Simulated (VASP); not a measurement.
## YAl2Cd2: single point with r2SCAN

Crystal: YAl2Cd2.

```xyz
5
Lattice="0.0000 4.5068 0.0000 4.5068 0.0000 0.0000 2.2534 2.2534 -5.7831" Properties=species:S:1:pos:R:3 pbc="T T T"
Al    2.2534    4.5068   -2.8915
Al    4.5068    2.2534   -2.8915
Y     0.0000    0.0000    0.0000
Cd    2.2534    2.2534   -1.4111
Cd    4.5068    4.5068   -4.3720
```

| Item | Value |
| --- | --- |
| Program | VASP 6.6.1 |
| Task | single point |
| Functional | r2SCAN |
| Potentials or basis | VASP PAW PBE potentials, release 64 (Al, Y_sv, Cd) |
| Cutoff | 520 eV |
| k mesh | 8 × 8 × 8 |
| Occupations | gaussian, width 0.0558 eV |
| Spin | no spin polarisation |
| Dipole correction | no |
| Further INCAR settings | ALGO = Normal; EDIFF = 1e-07; NBANDS = 28 |

| Property | Result |
| --- | --- |
| Pressure | -4.5 GPa |
| Largest force | 0.861 eV/Å |
| Band gap on the k mesh | zero (an odd number of electrons rules out a gap without spin polarisation) |

Forces in eV/Å, atoms in the order of the input:
```
Al   0.000  0.000  0.000
Al   0.000  0.000  0.000
Y    0.000  0.000  0.000
Cd   0.000  0.000  0.861
Cd   0.000  0.000 -0.861
```

Stress tensor (GPa, compression positive):
```
-4.77  0.00  0.00
 0.00 -4.77  0.00
 0.00  0.00 -4.08
```

Levels at points of the mesh, in eV from the Fermi level:
```
           k point  band 17  band 18  band 19  band 20  band 21  band 22  band 23  band 24
(0.00, 0.00, 0.00)    -3.63    -1.72    -1.72    -0.47     0.00     1.17     1.60     1.60
(0.50, 0.00, 0.00)    -3.65    -3.34    -0.73     0.12     0.40     0.56     1.33     1.96
(0.50, 0.50, 0.00)    -5.01    -4.83    -2.45    -2.16    -1.80     1.67     1.69     2.43
(0.00, 0.00, 0.50)    -1.76    -1.76    -1.13    -0.01     0.59     0.88     0.88     1.74
```

It took 9.4 min on 1 thread of Intel(R) Xeon(R) Platinum 8259CL CPU @ 2.50GHz (Skylake/Cascade Lake), on a shared host, peak memory 0.42 GiB.

Caveat: the cell stands under tension; the PAW data sets were made with another functional, which shifts forces and pressure a little.
